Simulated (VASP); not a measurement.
## Fe2Co3: relaxation of cell and atoms with PBE

The system is Fe2Co3.

```
Fe Co
1.0
     2.50886    0.00000    0.00000
    -1.25443    2.17274    0.00000
     0.00000    0.00000   19.83024
Fe Co
4 6
Direct
  0.33333 0.66667 0.05000
  0.33333 0.66667 0.45000
  0.66667 0.33333 0.95000
  0.66667 0.33333 0.55000
  0.33333 0.66667 0.65000
  0.33333 0.66667 0.85000
  0.33333 0.66667 0.25000
  0.66667 0.33333 0.75000
  0.66667 0.33333 0.15000
  0.66667 0.33333 0.35000
```

```json
{"Program": "VASP 6.6.1", "Task": "relaxation of cell and atoms", "Functional": "PBE", "Potentials or basis": "VASP PAW PBE potentials, release 64 (Fe, Co)", "Cutoff": "600 eV", "k mesh": "6 × 6 × 1", "Occupations": "gaussian, width 0.1 eV", "Spin": "collinear spin, ferrimagnetic start", "Starting moments": "[-4.0, -4.0, 4.0, 4.0, 3.0, 3.0, -3.0, 3.0, -3.0, 3.0] μB", "Dipole correction": "no", "Further INCAR settings": "ALGO = Normal; EDIFF = 1e-06; IBRION = 2; EDIFFG = -0.04; NSW = 90; ISIF = 3"}
```

* Relaxed volume: 10.81 Å³/atom
* Relaxed cell: a = 2.481 Å, b = 2.481 Å, c = 20.276 Å, α = 90.00°, β = 90.00°, γ = 120.00°
* Space group after relaxing (to 0.1 Å): P6_3/mmc (No. 194)
* Energy gained by relaxing: 8.6 meV/atom
* Ionic steps: 5
* Pressure after relaxing: -0.4 GPa
* Largest force after relaxing: 0.011 eV/Å
* Band gap on the k mesh: zero (filled and empty bands overlap)
* Net moment: 0.00 μB per cell
* Site moments: Fe -1.66, +1.66 (each value once); Co +1.51, -1.64, +1.64, -1.51 (each value once) μB
* Valence electrons inside the program's atomic spheres: Fe 7.36; Co 8.29, 8.27 (each value once)

Forces in eV/Å, atoms in the order of the input:
```
Fe   0.000  0.000  0.011
Fe   0.000  0.000 -0.010
Fe   0.000  0.000 -0.010
Fe   0.000  0.000  0.010
Co   0.000  0.000 -0.010
Co   0.000  0.000  0.009
Co   0.000  0.000  0.000
Co   0.000  0.000  0.000
Co   0.000  0.000 -0.010
Co   0.000  0.000  0.009
```

Stress tensor (GPa, compression positive):
```
-0.49  0.00  0.00
 0.00 -0.49  0.00
 0.00  0.00 -0.36
```

Step by step:
```
step  energy change (eV)  largest force (eV/Å)  pressure (GPa)  volume (Å³)
   1              0.0000                0.3716           -0.40       108.10
   2             -0.0854                0.0277            0.44       107.64
   3             -0.0856                0.0353            0.55       107.60
   4             -0.0856                0.0320            0.49       107.61
   5             -0.0859                0.0105           -0.45       108.13
```

Final structure:
```xyz
10
Lattice="2.4815 0.0000 0.0000 -1.2407 2.1490 0.0000 0.0000 0.0000 20.2764" Properties=species:S:1:pos:R:3 pbc="T T T"
Fe    0.0000    1.4327    0.9952
Fe    0.0000    1.4327    9.1429
Fe    1.2407    0.7163   19.2811
Fe    1.2407    0.7163   11.1334
Co    0.0000    1.4327   13.1828
Co    0.0000    1.4327   17.2319
Co    0.0000    1.4327    5.0691
Co    1.2407    0.7163   15.2073
Co    1.2407    0.7163    3.0445
Co    1.2407    0.7163    7.0937
```

Levels at points of the mesh, in eV from the Fermi level:
Spin up:
```csv
k point,band 40,band 41,band 42,band 43,band 44,band 45,band 46,band 47,band 48,band 49
"(0.00, 0.00, 0.00)",-0.96,-0.96,-0.84,-0.84,-0.75,-0.75,-0.42,-0.42,-0.36,-0.36
"(0.50, 0.00, 0.00)",0.12,0.41,0.49,0.62,1.02,1.22,1.24,1.25,1.26,1.29
```
Spin down:
| k point | band 40 | band 41 | band 42 | band 43 | band 44 | band 45 | band 46 | band 47 | band 48 | band 49 |
| --- | --- | --- | --- | --- | --- | --- | --- | --- | --- | --- |
| (0.00, 0.00, 0.00) | -0.96 | -0.96 | -0.84 | -0.84 | -0.75 | -0.75 | -0.42 | -0.42 | -0.36 | -0.36 |
| (0.50, 0.00, 0.00) | 0.12 | 0.41 | 0.49 | 0.62 | 1.02 | 1.22 | 1.24 | 1.25 | 1.26 | 1.29 |

It took 11 min on 1 thread of Intel(R) Xeon(R) 6975P-C (Granite Rapids), with other jobs on the host, peak memory 0.34 GiB.

Caveat: the k points lie up to 0.49 Å⁻¹ apart in the final cell, too coarse for converged energies and pressures of a metal.
